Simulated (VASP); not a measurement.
## Al5Ga: single point with PBE

Al5Ga:

```
Al Ga
1.0
    -3.32633    3.30706    2.65677
     3.32633   -3.30706    2.65677
     3.32633    3.30706   -2.65677
Al Ga
5 1
Direct
  0.00756 0.50756 0.50000
  0.04814 0.05004 0.59461
  0.45543 0.45353 0.40539
  0.04814 0.45353 0.99809
  0.45543 0.05004 0.00191
  0.74079 0.74079 0.00000
```

The cell was generated, and may not be a known phase.

```
Program             : VASP 6.6.1
Task                : single point
Functional          : PBE
Potentials or basis : VASP PAW PBE potentials, release 64 (Al, Ga_d)
Cutoff              : 500 eV
k mesh              : 4 × 4 × 4
Occupations         : gaussian, width 0.2 eV
Spin                : no spin polarisation
```

```yaml
Pressure: -0.1 GPa
Largest_force: 0.027 eV/Å
Band_gap_on_the_k_mesh: zero (bands 14 and 15 overlap by 2.53 eV)
```

Forces on the atoms (eV/Å):
```
Al   0.000  0.000 -0.027
Al   0.011  0.010  0.002
Al  -0.011 -0.010  0.002
Al  -0.011  0.010  0.002
Al   0.011 -0.010  0.002
Ga   0.000  0.000  0.021
```

Stress tensor (GPa, compression positive):
```
-0.15  0.00  0.00
 0.00  0.13  0.00
 0.00  0.00 -0.26
```

Levels at points of the mesh, in eV from the Fermi level:
| k point | band 12 | band 13 | band 14 | band 15 | band 16 | band 17 |
| --- | --- | --- | --- | --- | --- | --- |
| (0.00, 0.00, 0.00) | -1.95 | -1.93 | -1.83 | -1.69 | -1.52 | -1.09 |
| (0.50, 0.00, 0.00) | -2.01 | -1.01 | 0.84 | 1.62 | 1.86 | 2.05 |
| (0.00, 0.50, 0.00) | -2.08 | -1.03 | 0.79 | 1.58 | 1.86 | 2.02 |
| (0.50, 0.50, 0.00) | -2.16 | -1.99 | -1.55 | -0.79 | 2.12 | 2.60 |
| (0.50, 0.50, 0.50) | 0.19 | 0.53 | 0.54 | 1.31 | 2.01 | 2.17 |

Run time: 57 s on 1 thread of Intel(R) Xeon(R) Processor (Emerald Rapids), on a shared host, peak memory 0.25 GiB.

Caveat: the k points lie up to 0.38 Å⁻¹ apart, too coarse for converged energies and pressures of a metal.
